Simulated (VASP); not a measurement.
# Ni (Pm-3m) in VASP: further runs

Aim: see how the results for Ni move with the level of theory and the settings. Levels: LDA, PBEsol, r2SCAN. Tasks: electric field gradients.

All numbers are computed with VASP 6.6.1; they aren't measurements. Logs are shortened: lines on timing, memory, paths and dates and some standing lists are left out, and cuts for length are marked.

## 1. The cell of the first run

Symmetry: Pm-3m, No. 221, cubic system. The conventional cell has a = 2.329 Å, b = 2.329 Å, c = 2.329 Å, α = 90.00°, β = 90.00°, γ = 90.00°. Within 3.1 Å of Ni (site symmetry m-3m) lie 6 Ni at 2.33 Å.

This isn't the form of Ni at room conditions, which is fcc.

## 2. Electric field gradients, LDA, collinear spin, ferromagnetic start

Input file INCAR:

```
SYSTEM = Ni
PREC = Accurate
ENCUT = 520
EDIFF = 1E-8
ISMEAR = -1
SIGMA = 0.05
LREAL = .False.
LASPH = .True.
NELM = 150
ALGO = Normal
ISIF = 2
LWAVE = .False.
LCHARG = .False.
ISPIN = 2
MAGMOM = 1.5
LORBIT = 11
LMAXMIX = 4
LEFG = .True.
NBANDS = 15
```

Input file KPOINTS:

```
Automatic mesh
0
Gamma
  16 16 16
  0 0 0
```

Input file POSCAR:

```
Ni
1.0
    2.3292659376      0.0000000000      0.0000000000
    0.0000000000      2.3292659376      0.0000000000
    0.0000000000      0.0000000000      2.3292659376
Ni
1
Direct
    0.0000000000      0.0000000000      0.0000000000
```

Potentials or basis: VASP PAW LDA potentials, release 64 (Ni).

Started as:

```console
$ cat potpaw_LDA.64/Ni/POTCAR > POTCAR
$ mpirun -np 1 vasp_std > vasp.out
```

OUTCAR:

```text
SYSTEM = Ni
   PREC = Accurate
   ENCUT = 520
   EDIFF = 1E-8
   ISMEAR = -1
   LREAL = .False.
   LASPH = .True.
   NELM = 150
   ISIF = 2
   ISPIN = 2
   LORBIT = 11

 ion  position               nearest neighbor table
   1  0.000  0.000  0.000-

  LATTYP: Found a simple cubic cell.
 ALAT       =     2.3292659376

  Lattice vectors:

 A1 = (   2.3292659376,   0.0000000000,   0.0000000000)
 A2 = (   0.0000000000,   2.3292659376,   0.0000000000)
 A3 = (   0.0000000000,   0.0000000000,   2.3292659376)

Analysis of symmetry for initial positions (statically):
=====================================================================
 Subroutine PRICEL returns:
 Original cell was already a primitive cell.

 Routine SETGRP: Setting up the symmetry group for a
 simple cubic supercell.

 Subroutine GETGRP returns: Found 48 space group operations
 (whereof 48 operations were pure point group operations)
 out of a pool of 48 trial point group operations.

The static configuration has the point symmetry O_h .

Analysis of symmetry for dynamics (positions and initial velocities):
=====================================================================
 Subroutine PRICEL returns:
 Original cell was already a primitive cell.

 Routine SETGRP: Setting up the symmetry group for a
 simple cubic supercell.

 Subroutine GETGRP returns: Found 48 space group operations
 (whereof 48 operations were pure point group operations)
 out of a pool of 48 trial point group operations.

The dynamic configuration has the point symmetry O_h .

Analysis of structural, dynamic, and magnetic symmetry:
=====================================================================
 Subroutine PRICEL returns:
 Original cell was already a primitive cell.

 Routine SETGRP: Setting up the symmetry group for a
 simple cubic supercell.

 Subroutine GETGRP returns: Found 48 space group operations
 (whereof 48 operations were pure point group operations)
 out of a pool of 48 trial point group operations.

The overall configuration has the point symmetry O_h .

 Subroutine INISYM returns: Found 48 space group operations
 (whereof 48 operations are pure point group operations),
 and found     1 'primitive' translations

----------------------------------------------------------------------------------------

                                     Primitive cell

  volume of cell :      12.6374

  direct lattice vectors                    reciprocal lattice vectors
     2.329265938  0.000000000  0.000000000     0.429319806  0.000000000  0.000000000
     0.000000000  2.329265938  0.000000000     0.000000000  0.429319806  0.000000000
     0.000000000  0.000000000  2.329265938     0.000000000  0.000000000  0.429319806

  length of vectors
     2.329265938  2.329265938  2.329265938     0.429319806  0.429319806  0.429319806

  position of ions in fractional coordinates (direct lattice)
     0.000000000  0.000000000  0.000000000

  ion indices of the primitive-cell ions
   primitive index   ion index
                 1           1

----------------------------------------------------------------------------------------

 KPOINTS: Automatic mesh

Automatic generation of k-mesh.
 Grid dimensions read from file:
 generate k-points for:   16   16   16

 Generating k-lattice:

  Cartesian coordinates                     Fractional coordinates (reciprocal lattice)
     0.026832488  0.000000000  0.000000000     0.062500000  0.000000000  0.000000000
     0.000000000  0.026832488  0.000000000     0.000000000  0.062500000  0.000000000
     0.000000000  0.000000000  0.026832488     0.000000000  0.000000000  0.062500000

  Length of vectors
     0.026832488  0.026832488  0.026832488

  Shift w.r.t. Gamma in fractional coordinates (k-lattice)
     0.000000000  0.000000000  0.000000000

 Subroutine IBZKPT returns following result:
 ===========================================

 Found    165 irreducible k-points:

[... 61 lines left out ...]
   EFERMI_NEDOS =   21; number of points for ismear=-14 and -15
   IALGO  =     38    algorithm
   IMIX   =      4    mixing-type and parameters
     AMIX     =   0.40;   BMIX     =  1.00
     AMIX_MAG =   1.60;   BMIX_MAG =  1.00
  volume/ion in A,a.u.               =      12.64        85.28
  Fermi-wavevector in a.u.,A,eV,Ry     =   1.514220  2.861462 31.196300  2.292863
  Thomas-Fermi vector in A             =   2.623907
   LORBIT       =     11    0 simple, 1 ext, 2 COOP (PROOUT), +10 PAW based schemes
   GGA     = CA    functional components
   LHFCALC =     F    Hartree Fock is set to
   AEXX    =    0.0000 exact exchange contribution
   IVDW    =     0    specifies the selected vdW correction
   LEPSILON=     F    determine dielectric tensor
   LRPA    =     F    only Hartree local field effects (RPA)
 spin polarized calculation
  energy-cutoff  :      520.00
  volume of cell :       12.64
 maximum number of plane-waves:       360
 NGX is ok and might be reduce to    18
   NGX =  9   NGY =  9   NGZ =  9

 number of electron      10.0000018 magnetization       0.5093171

 Free energy of the ion-electron system (eV)
  ---------------------------------------------------
  ext. energy  EPLUGINS =         0.00000000
  ---------------------------------------------------
  free energy    TOTEN  =        -5.77580141 eV

  energy without entropy =       -5.76023483  energy(sigma->0) =       -5.76801812

 E-fermi :   7.0719     XC(G=0): -12.6460

 val. band max:        7.0654701174   @ k =   0.2500   0.1875   0.0000
 cond. band min:       7.0725318888   @ k =   0.1875   0.1875   0.0000
 fundamental gap:      0.0070617713
 Fermi energy:         7.0718768286

 spin component 1

 k-point     1 :       0.0000    0.0000    0.0000
  band No.  band energies     occupation
      1      -0.8637      1.00000
      2       3.5065      1.00000
      3       3.5065      1.00000
      4       6.7901      0.99644
      5       6.7901      0.99644
      6       6.7901      0.99644
      7      26.4070      0.00000
      8      26.4070      0.00000
      9      26.4070      0.00000
     10      30.2811      0.00000
     11      30.2811      0.00000
     12      34.5567      0.00000
     13      48.5309      0.00000
     14      48.5309      0.00000
[... 403 lines left out ...]
      4       5.7871      1.00000
      5       6.7389      0.99872
      6       7.4390      0.00065
      7      10.7458      0.00000
      8      28.5012      0.00000
      9      29.6687      0.00000
     10      33.1028      0.00000
     11      34.3301      0.00000
     12      36.5234      0.00000
     13      38.7225      0.00000
     14      41.2179      0.00000
     15      45.7710      0.00000

 [... further k-points ...]

 spin component 2

 k-point     1 :       0.0000    0.0000    0.0000
  band No.  band energies     occupation
      1      -0.8039      1.00000
      2       3.9016      1.00000
      3       3.9016      1.00000
      4       7.3392      0.00474
      5       7.3392      0.00474
      6       7.3392      0.00474
      7      26.4920      0.00000
      8      26.4920      0.00000
      9      26.4920      0.00000
     10      30.4212      0.00000
     11      30.4212      0.00000
     12      34.6166      0.00000
     13      48.5938      0.00000
     14      48.5938      0.00000
[... 403 lines left out ...]
      4       6.3004      1.00000
      5       7.2860      0.01361
      6       7.6576      0.00001
      7      11.0658      0.00000
      8      28.5700      0.00000
      9      29.8151      0.00000
     10      33.1312      0.00000
     11      34.4609      0.00000
     12      36.6148      0.00000
     13      38.8629      0.00000
     14      41.2764      0.00000
     15      45.9088      0.00000

 [... further k-points ...]

------------------------ aborting loop because EDIFF is reached ----------------------------------------

  FORCE on cell =-STRESS in cart. coord.  units (eV):
  Direction    XX          YY          ZZ          XY          YZ          ZX
  --------------------------------------------------------------------------------------
  -------------------------------------------------------------------------------------
  Total       -1.0740131     -1.0740131     -1.0740131      0.0000000      0.0000000     -0.0000000
  in kB     -136.1642012   -136.1642012   -136.1642012      0.0000000      0.0000000     -0.0000000
  external PRESSURE =    -136.1642012 kB  Pullay stress =       0.0000000 kB

 VOLUME and BASIS-vectors are now :
 -----------------------------------------------------------------------------
  energy-cutoff  :      520.00
  volume of cell :       12.64
      direct lattice vectors                 reciprocal lattice vectors
     2.329265938  0.000000000  0.000000000     0.429319806  0.000000000  0.000000000
     0.000000000  2.329265938  0.000000000     0.000000000  0.429319806  0.000000000
     0.000000000  0.000000000  2.329265938     0.000000000  0.000000000  0.429319806

 POSITION                                       TOTAL-FORCE (eV/Angst)
 -----------------------------------------------------------------------------------
      0.00000      0.00000      0.00000         0.000000      0.000000      0.000000
 -----------------------------------------------------------------------------------
    total drift:                               -0.000000      0.000000      0.000000

  FREE ENERGIE OF THE ION-ELECTRON SYSTEM (eV)
  ---------------------------------------------------
  free  energy   TOTEN  =        -5.7758014146 eV

  energy  without entropy=       -5.7602348329  energy(sigma->0) =       -5.76801812

 Electric field gradients (V/A^2)
---------------------------------------------------------------------
 ion       V_xx      V_yy      V_zz      V_xy      V_xz      V_yz
---------------------------------------------------------------------
   1       0.000    -0.000    -0.000    -0.000    -0.000     0.000
---------------------------------------------------------------------

 Electric field gradients after diagonalization (V/A^2)
 (convention: |V_zz| > |V_xx| > |V_yy|)
----------------------------------------------------------------------
 ion       V_xx      V_yy      V_zz     asymmetry (V_yy - V_xx)/ V_zz
----------------------------------------------------------------------
   1      -0.000     0.000    -0.000      -0.229
----------------------------------------------------------------------

           NMR quadrupolar parameters

 Cq : quadrupolar parameter    Cq=e*Q*V_zz/h
 eta: asymmetry parameters     (V_yy - V_xx)/ V_zz
 Q  : nuclear electric quadrupole moment in mb (millibarn)
----------------------------------------------------------------------
 ion       Cq(MHz)       eta       Q (mb)
----------------------------------------------------------------------
   1      -0.000      -0.229       1.000
----------------------------------------------------------------------

 total charge

# of ion       s       p       d       tot
------------------------------------------
    1        0.511   0.384   8.361   9.257

 magnetization (x)

# of ion       s       p       d       tot
------------------------------------------
    1        0.000   0.000   0.509   0.509
```

It took 80 s on 1 thread of Intel Xeon 8259CL, shared host; peak memory 0.15 GiB.

Results:

| Property | Result |
| --- | --- |
| Free energy | -5.7758 eV |
| Pressure | -13.6 GPa |
| Net moment | 0.51 μB per cell |
| Site moments | Ni +0.51 μB |
| Largest electric field gradient by atom | zero within the noise of the run |
| Valence electrons inside the program's atomic spheres | Ni 9.26 |

Caveat: the cell stands under tension.

(Part 1 of 3 ends here.)
